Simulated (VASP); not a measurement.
# Pb (Fm-3m) in VASP: a series of runs, part 2 of 2

VASP 6.6.1.

**3. Single point, PBEsol**

Input file INCAR:

```
SYSTEM = Pb
  PREC = Accurate
  ENCUT = 500
  EDIFF = 1E-6
  ISMEAR = 0
  SIGMA = 0.1
  LREAL = .FALSE.
  LASPH = .TRUE.
  NELM = 120
  ALGO = Normal
  ISIF = 2
  LWAVE = .FALSE.
  LCHARG = .FALSE.
  GGA = PS
  NBANDS = 13
  GGA_COMPAT = .FALSE.
```

Input file KPOINTS:

```
Automatic mesh
0
G
  16 16 16
  0 0 0
```

Input file POSCAR:

```
Pb
1.0
    0.0000000000      2.4655895647      2.4655895647
    2.4655895647      0.0000000000      2.4655895647
    2.4655895647      2.4655895647      0.0000000000
Pb
1
Direct
    0.0000000000      0.0000000000      0.0000000000
```

Potentials or basis: VASP PAW PBE potentials, release 64 (Pb_d).

The run is started by

```console
cat potpaw_PBE.64/Pb_d/POTCAR > POTCAR
mpirun -np 1 vasp_std > vasp.out
```

OUTCAR:

```text
SYSTEM = Pb
   PREC = Accurate
   ENCUT = 500
   EDIFF = 1E-6
   ISMEAR = 0
   LREAL = .FALSE.
   LASPH = .TRUE.
   NELM = 120
   ISIF = 2
   GGA = PS

 ion  position               nearest neighbor table
   1  0.000  0.000  0.000-

  LATTYP: Found a face centered cubic cell.
 ALAT       =     4.9311791294

  Lattice vectors:

 A1 = (   0.0000000000,   2.4655895647,   2.4655895647)
 A2 = (   2.4655895647,   0.0000000000,   2.4655895647)
 A3 = (   2.4655895647,   2.4655895647,   0.0000000000)

Analysis of symmetry for initial positions (statically):
=====================================================================
 Subroutine PRICEL returns:
 Original cell was already a primitive cell.

 Routine SETGRP: Setting up the symmetry group for a
 face centered cubic supercell.

 Subroutine GETGRP returns: Found 48 space group operations
 (whereof 48 operations were pure point group operations)
 out of a pool of 48 trial point group operations.

The static configuration has the point symmetry O_h .

Analysis of symmetry for dynamics (positions and initial velocities):
=====================================================================
 Subroutine PRICEL returns:
 Original cell was already a primitive cell.

 Routine SETGRP: Setting up the symmetry group for a
 face centered cubic supercell.

 Subroutine GETGRP returns: Found 48 space group operations
 (whereof 48 operations were pure point group operations)
 out of a pool of 48 trial point group operations.

The dynamic configuration has the point symmetry O_h .

 Subroutine INISYM returns: Found 48 space group operations
 (whereof 48 operations are pure point group operations),
 and found     1 'primitive' translations

----------------------------------------------------------------------------------------

                                     Primitive cell

  volume of cell :      29.9773

  direct lattice vectors                    reciprocal lattice vectors
     0.000000000  2.465589565  2.465589565    -0.202791254  0.202791254  0.202791254
     2.465589565  0.000000000  2.465589565     0.202791254 -0.202791254  0.202791254
     2.465589565  2.465589565  0.000000000     0.202791254  0.202791254 -0.202791254

  length of vectors
     3.486870202  3.486870202  3.486870202     0.351244755  0.351244755  0.351244755

  position of ions in fractional coordinates (direct lattice)
     0.000000000  0.000000000  0.000000000

  ion indices of the primitive-cell ions
   primitive index   ion index
                 1           1

----------------------------------------------------------------------------------------

 KPOINTS: Automatic mesh

Automatic generation of k-mesh.
 Grid dimensions read from file:
 generate k-points for:   16   16   16

 Generating k-lattice:

  Cartesian coordinates                     Fractional coordinates (reciprocal lattice)
    -0.012674453  0.012674453  0.012674453     0.062500000  0.000000000  0.000000000
     0.012674453 -0.012674453  0.012674453     0.000000000  0.062500000  0.000000000
     0.012674453  0.012674453 -0.012674453     0.000000000  0.000000000  0.062500000

  Length of vectors
     0.021952797  0.021952797  0.021952797

  Shift w.r.t. Gamma in fractional coordinates (k-lattice)
     0.000000000  0.000000000  0.000000000

 Subroutine IBZKPT returns following result:
 ===========================================

 Found    145 irreducible k-points:

 Following reciprocal coordinates:
            Coordinates               Weight
  0.000000  0.000000  0.000000      1.000000
  0.062500  0.000000  0.000000      8.000000
  0.125000  0.000000  0.000000      8.000000
  0.187500  0.000000  0.000000      8.000000
  0.250000  0.000000  0.000000      8.000000
  0.312500  0.000000  0.000000      8.000000
[... 16 lines left out ...]
 -0.125000  0.062500  0.000000     24.000000
 -0.062500  0.062500  0.000000     12.000000
 [... further k-points ...]
   k-points           NKPTS =    145   k-points in BZ     NKDIM =    145   number of bands    NBANDS=     13
   number of dos      NEDOS =    301   number of ions     NIONS =      1
   total plane-waves  NPLWV =  21952
   dimension x,y,z NGX =    28 NGY =   28 NGZ =   28
   dimension x,y,z NGXF=    56 NGYF=   56 NGZF=   56
   ions per type =               1
   NGX,Y,Z   is equivalent  to a cutoff of  13.35, 13.35, 13.35 a.u.
   NGXF,Y,Z  is equivalent  to a cutoff of  26.70, 26.70, 26.70 a.u.
 SYSTEM =  Pb
   PREC   = accura    normal or accurate (medium, high low for compatibility)
   ISTART =      0    job   : 0-new  1-cont  2-samecut
   ICHARG =      2    charge: 1-file 2-atom 10-const
   ISPIN  =      1    spin polarized calculation?
   LNONCOLLINEAR =      F non collinear calculations
   LSORBIT =      F    spin-orbit coupling
   LASPH  =      T    aspherical Exc in radial PAW
   ENCUT  =  500.0 eV  36.75 Ry    6.06 a.u.   6.36  6.36  6.36*2*pi/ulx,y,z
   NELM   =    120;   NELMIN=  2; NELMDL= -5     # of ELM steps
   EDIFF  = 0.1E-05   stopping-criterion for ELM
   LREAL  =      F    real-space projection
   EDIFFG = 0.1E-04   stopping-criterion for IOM
   NSW    =      0    number of steps for IOM
   IBRION =     -1    ionic relax: 0-MD 1-quasi-New 2-CG
   NFREE  =      0    steps in history (QN), initial steepest desc. (CG)
   ISIF   =      2    stress and relaxation
   ISYM   =      2    0-nonsym 1-usesym 2-fastsym
   POTIM  = 0.5000    time-step for ionic-motion
   TEBEG  =    0.0;   TEEND  =   0.0 temperature during run
   PSTRESS=    0.0 pullay stress
   NELECT =      14.0000    total number of electrons
   NUPDOWN=      -1.0000    fix difference up-down
   EMIN   =  10.00;   EMAX   =-10.00  energy-range for DOS
   EFERMI =   0.00;   METHOD = LEGACY
   ISMEAR =     0;   SIGMA  =   0.10  broadening in eV -4-tet -1-fermi 0-gaus
   EFERMI_NEDOS =   21; number of points for ismear=-14 and -15
   IALGO  =     38    algorithm
   IMIX   =      4    mixing-type and parameters
     AMIX     =   0.40;   BMIX     =  1.00
     AMIX_MAG =   1.60;   BMIX_MAG =  1.00
  volume/ion in A,a.u.               =      29.98       202.30
  Fermi-wavevector in a.u.,A,eV,Ry     =   1.270145  2.400227 21.949857  1.613269
  Thomas-Fermi vector in A             =   2.403148
   LORBIT       =      0    0 simple, 1 ext, 2 COOP (PROOUT), +10 PAW based schemes
   GGA     = PS    functional components
   LHFCALC =     F    Hartree Fock is set to
   AEXX    =    0.0000 exact exchange contribution
   IVDW    =     0    specifies the selected vdW correction
   LEPSILON=     F    determine dielectric tensor
   LRPA    =     F    only Hartree local field effects (RPA)
 non-spin polarized calculation
 Gauss-broadening in eV      SIGMA  =   0.10
  energy-cutoff  :      500.00
  volume of cell :       29.98
 maximum number of plane-waves:       778
 NGX is ok and might be reduce to    28

 number of electron      13.9999999 magnetization

 Free energy of the ion-electron system (eV)
  ---------------------------------------------------
  ext. energy  EPLUGINS =         0.00000000
  ---------------------------------------------------
  free energy    TOTEN  =        -4.00257843 eV

  energy without entropy =       -4.00037965  energy(sigma->0) =       -4.00147904

 E-fermi :   7.2845     XC(G=0): -10.3967

 val. band max:        7.2662834600   @ k =  -0.4375   0.3750   0.1875
 cond. band min:       7.3303028964   @ k =  -0.3125   0.3125   0.1250
 fundamental gap:      0.0640194364
 Fermi energy:         7.2845402486

 k-point     1 :       0.0000    0.0000    0.0000
  band No.  band energies     occupation
      1      -9.7683      2.00000
      2      -9.7683      2.00000
      3      -9.7683      2.00000
      4      -9.6214      2.00000
      5      -9.6214      2.00000
      6      -4.6180      2.00000
      7      14.7308      0.00000
      8      14.7308      0.00000
      9      14.7308      0.00000
     10      17.0000      0.00000
     11      18.6913      0.00000
     12      19.7926      0.00000
     13      19.7926      0.00000
[... 353 lines left out ...]
 k-point    24 :      -0.0625    0.0625    0.0000
  band No.  band energies     occupation
      1      -9.7713      2.00000
      2      -9.7551      2.00000
      3      -9.7486      2.00000
      4      -9.6285      2.00000
      5      -9.6159      2.00000
      6      -4.4149      2.00000
      7      12.9091      0.00000
      8      13.7480      0.00000
      9      14.8158      0.00000
     10      16.8057      0.00000
     11      19.2691      0.00000
     12      19.8766      0.00000
     13      20.6120      0.00000

 [... further k-points ...]

------------------------ aborting loop because EDIFF is reached ----------------------------------------

  FORCE on cell =-STRESS in cart. coord.  units (eV):
  Direction    XX          YY          ZZ          XY          YZ          ZX
  --------------------------------------------------------------------------------------
  -------------------------------------------------------------------------------------
  Total       -0.0175963     -0.0175963     -0.0175963      0.0000000      0.0000000     -0.0000000
  in kB       -0.9404606     -0.9404606     -0.9404606      0.0000000      0.0000000     -0.0000000
  external PRESSURE =      -0.9404606 kB  Pullay stress =       0.0000000 kB

 VOLUME and BASIS-vectors are now :
 -----------------------------------------------------------------------------
  energy-cutoff  :      500.00
  volume of cell :       29.98
      direct lattice vectors                 reciprocal lattice vectors
     0.000000000  2.465589565  2.465589565    -0.202791254  0.202791254  0.202791254
     2.465589565  0.000000000  2.465589565     0.202791254 -0.202791254  0.202791254
     2.465589565  2.465589565  0.000000000     0.202791254  0.202791254 -0.202791254

 POSITION                                       TOTAL-FORCE (eV/Angst)
 -----------------------------------------------------------------------------------
      0.00000      0.00000      0.00000        -0.000000      0.000000     -0.000000
 -----------------------------------------------------------------------------------
    total drift:                               -0.000000     -0.000000     -0.000000

  FREE ENERGIE OF THE ION-ELECTRON SYSTEM (eV)
  ---------------------------------------------------
  free  energy   TOTEN  =        -4.0025784295 eV

  energy  without entropy=       -4.0003796485  energy(sigma->0) =       -4.00147904
```

stdout:

```text
POSCAR found type information on POSCAR Pb
 POSCAR found :  1 types and       1 ions
 scaLAPACK will be used
 -----------------------------------------------------------------------------
|                                                                             |
|                                                                             |
|     You enforced a specific xc type in the INCAR file but a different       |
|     I HOPE YOU KNOW WHAT YOU ARE DOING!                                     |
|                                                                             |
 -----------------------------------------------------------------------------

 LDA part: xc-table for (Slater+PW92), standard interpolation
 POSCAR, INCAR and KPOINTS ok, starting setup
 FFT: planning ... GRIDC
 FFT: planning ... GRID_SOFT
 FFT: planning ... GRID
 WAVECAR not read
 entering main loop
```

It took 70 s on 1 thread of Intel Xeon 8481C, shared host; peak memory 0.19 GiB.

Results:

```yaml
Free_energy: -4.0026 eV
Pressure: -0.1 GPa
Band_gap_on_the_k_mesh: zero (bands 7 and 8 overlap by 9.23 eV)
```

Caveat: the PAW data sets were made with another functional, which shifts forces and pressure a little; spin-orbit coupling is left out, which moves the levels of the heavy elements.

The gap in the log of VASP goes by the Fermi energy; the results here count the filled bands.